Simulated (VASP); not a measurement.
Runs of VASP 6.6.1 on Sb. The structure is that of space group P6_3/mmc (No. 194), or close to it. The cells are those of the table. This isn't the form of Sb at room conditions, which is rhombohedral.

| task | cell | gap on the mesh (eV) | pressure (GPa) |
| --- | --- | --- | --- |
| relaxation of shape and atoms at fixed volume | relaxed from a = 3.262, b = 3.262, c = 5.001 Å, angles 90.0, 90.0, 120.0°, 2 atoms | none | 15.1 |
| single point | a = 3.025, b = 3.025, c = 4.706 Å, angles 90.0, 90.0, 120.0°, 2 atoms | none | 55.7 |
| relaxation of shape and atoms at fixed volume | relaxed from a = 2.780, b = 2.780, c = 4.262 Å, angles 90.0, 90.0, 120.0°, 2 atoms | none | 178.0 |
| relaxation of shape and atoms at fixed volume | relaxed from a = 2.649, b = 2.649, c = 4.061 Å, angles 90.0, 90.0, 120.0°, 2 atoms | none | 307.4 |
| single point | a = 2.737, b = 2.737, c = 4.397 Å, angles 90.0, 90.0, 120.0°, 2 atoms | none | 178.1 |
| single point | a = 2.871, b = 2.871, c = 4.612 Å, angles 90.0, 90.0, 120.0°, 2 atoms | none | (a) |
| relaxation of shape and atoms at fixed volume | relaxed from a = 3.040, b = 3.040, c = 4.660 Å, angles 90.0, 90.0, 120.0°, 2 atoms | none | 55.7 |
| single point | a = 2.613, b = 2.613, c = 4.176 Å, angles 90.0, 90.0, 120.0°, 2 atoms | none | 307.4 |

Alike in all rows: level PBE; potentials or basis VASP PAW PBE potentials, release 64 (Sb); no spin polarisation; k mesh 13 × 13 × 7; cutoff (eV) 500; smearing fermi-dirac 0.05 eV.

**Question.** Fill in the values left out.

**Answer.** (a) 98.7.

Caveats: spin-orbit coupling is left out, which moves the levels of the heavy elements; the cell stands under pressure (at least some runs).

A k mesh can miss the band edges, and the runs leave out spin-orbit coupling on Sb.

A gap of «none» marks levels without a gap at the run's occupations.

Wall-clock times with 2 atoms in the input: PBE single point (4 runs), 17 to 37 s each; PBE cell relaxation (4 runs), 33 to 55 s each. They ran on one MPI rank of AMD EPYC (Zen 4) or Intel Xeon 8481C. Launch command: `mpirun -np 1 vasp_std > vasp.out`. Each time covers all that its run computed. The hosts were shared with other jobs.
